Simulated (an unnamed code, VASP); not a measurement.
## One calculation of V, two programs

```xyz
1
Lattice="-1.4632 1.4632 1.4632 1.4632 -1.4632 1.4632 1.4632 1.4632 -1.4632" Properties=species:S:1:pos:R:3 pbc="T T T"
V     0.0000    0.0000    0.0000
```

Alike in both runs: task relaxation of cell and atoms; functional LDA; k mesh 28 × 28 × 28; occupations fermi-dirac, width 0.15 eV; no spin polarisation.

|  | VASP | unnamed code |
| --- | --- | --- |
| version | VASP 6.6.1 | unnamed code |
| potentials or method | VASP PAW LDA potentials, release 64 (V_sv) | scalar-relativistic, plane waves, PAW |
| plane-wave cutoff (eV) | 600 | 420 |
| valence electrons in the cell | 13 | 13 |

|  | VASP | unnamed code | unnamed code less VASP |
| --- | --- | --- | --- |
| gap on the k mesh at the Fermi level, each at its own relaxed structure (eV) | none | none | - |
| relaxed volume (Å³/atom) | 12.60 | 12.57 | -0.027 |
| relaxed length of the cell vector where the two differ most in proportion (Å) | 2.539 | 2.537 | -0.0018 |

The unnamed code warns that its potentials were made for another functional, while VASP's fit it. LDA's correlation is that of Perdew and Zunger in VASP and of Perdew and Wang (1992) in the unnamed code. A gap of «none» marks a metal or a gap that the smearing closes.

Run times:

|  | VASP | unnamed code |
| --- | --- | --- |
| wall time | not given | 5.2 s |
| run on | 1 core | 4 threads |
| processor | AMD EPYC 9R45 (Zen 5) | Arm Neoverse V2 |
| launch command | `mpirun -np 1 vasp_std > vasp.out` | `dft run input.yaml --threads 4 --pin off --max-ram 10240MiB --backend cpu --events-out ev --progress --plain --runs-dir out` |

Each time is that of a single run on a shared host, so it is rough. The unnamed code's time covers its whole relaxation, of 4 steps. The unnamed code was a development build. These times show the scale of the cost.
